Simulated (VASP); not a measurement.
InSb3, 4 atoms in the cell. Symmetry: Fm-3m, No. 225, cubic system. Conventional cell: a = 7.786 Å, b = 7.786 Å, c = 7.786 Å, α = 90.00°, β = 90.00°, γ = 90.00°. Within 4.4 Å of In (site symmetry m-3m) lie 14 Sb at 3.37 to 3.89 Å. Sb (site symmetry -43m) has 4 In at 3.37 Å and 10 Sb at 3.37 to 3.89 Å within 4.4 Å. Sb (site symmetry m-3m) has 8 Sb at 3.37 Å and 6 In at 3.89 Å within 4.4 Å. 

| Item | Value |
| --- | --- |
| Program | VASP 6.6.1 |
| Task | single point |
| Functional | PBEsol |
| Dispersion | D4 |
| Potentials or basis | VASP PAW PBE potentials, release 64 (In_d, Sb) |
| Cutoff | 500 eV |
| k mesh | 4 × 4 × 4 |
| Occupations | gaussian, width 0.01 eV |
| Spin | no spin polarisation |
| Dipole correction | no |
| Further INCAR settings | ALGO = Normal; EDIFF = 1e-06; NBANDS = 22 |

Potentials or basis: VASP PAW PBE potentials, release 64 (In_d, Sb).

Run with:

```bash
$ cat potpaw_PBE.64/In_d/POTCAR potpaw_PBE.64/Sb/POTCAR > POTCAR
$ mpirun -np 1 vasp_std > vasp.out
```

Hardware: 1 thread of Intel(R) Xeon(R) Platinum 8259CL CPU @ 2.50GHz (Skylake/Cascade Lake), on a shared host.

**Question.** How long does it take, and how much memory?

**Answer.** Wall time 24 s on 1 thread of Intel(R) Xeon(R) Platinum 8259CL CPU @ 2.50GHz (Skylake/Cascade Lake), with other jobs on the host, peak memory 0.24 GiB. Counts: scf iterations 12, k points 8.
